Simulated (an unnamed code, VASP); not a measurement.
## HfO2: VASP beside the unnamed code

```
Hf O
1.0
    -4.83857    0.00000    3.22050
     4.83857    0.00000    3.22050
     0.00000    4.83857   -3.22050
Hf O
4 8
Direct
  0.00000 0.50000 0.50000
  0.50000 0.00000 0.50000
  0.25000 0.25000 0.00000
  0.75000 0.75000 0.00000
  0.25000 0.94488 0.69488
  0.75000 0.44488 0.69488
  0.69488 0.50000 0.19488
  0.19488 0.00000 0.19488
  0.30512 0.50000 0.80512
  0.80512 0.00000 0.80512
  0.25000 0.55512 0.30512
  0.75000 0.05512 0.30512
```

Alike in both runs: functional r2SCAN; k mesh 6 × 6 × 6; occupations gaussian, width 0.02 eV; no spin polarisation.

The unnamed code relaxed the structure, and its values are those at the end. VASP's run is a single point on that final structure, the one shown.

```csv
,VASP,unnamed code
version,VASP 6.6.1,unnamed code
potentials or method,"VASP PAW PBE potentials, release 64 (Hf_pv, O)","scalar-relativistic, plane waves, PAW"
plane-wave cutoff (eV),520,500
valence electrons in the cell,88,152
```

The unnamed code gave:

| Quantity | Value |
| --- | --- |
| gap on the k mesh at the Fermi level (eV) | 4.53 |
| least direct gap on the mesh (eV) | 4.53 |
| pressure (GPa) | 0.0 |
| rms of the force components (eV/Å) | 0.002 |

**Question.** Which values does VASP return?

**Answer.** gap on the k mesh at the Fermi level (eV): 4.47; least direct gap on the mesh (eV): 4.47; pressure (GPa): -3.2; rms of the force components (eV/Å): 0.022.

VASP's potentials were made for PBE, not for r2SCAN. VASP's potentials hold 88 valence electrons a cell and the unnamed code's 152, so a difference there can come from the potentials and not from the codes.

Spin-orbit coupling is off throughout.

Cost of the runs:

- unnamed code: 30 s of wall time on 2 threads of an Intel Xeon Platinum 8488C (Sapphire Rapids), started by `dft run input.yaml --threads 2 --pin off --max-ram 5120MiB --backend cpu --events-out ev --progress --plain --runs-dir out`.

Each run was timed once on a host shared with other jobs, which can slow it. The unnamed code's time covers its whole relaxation, of 2 steps. The unnamed code was a development build.
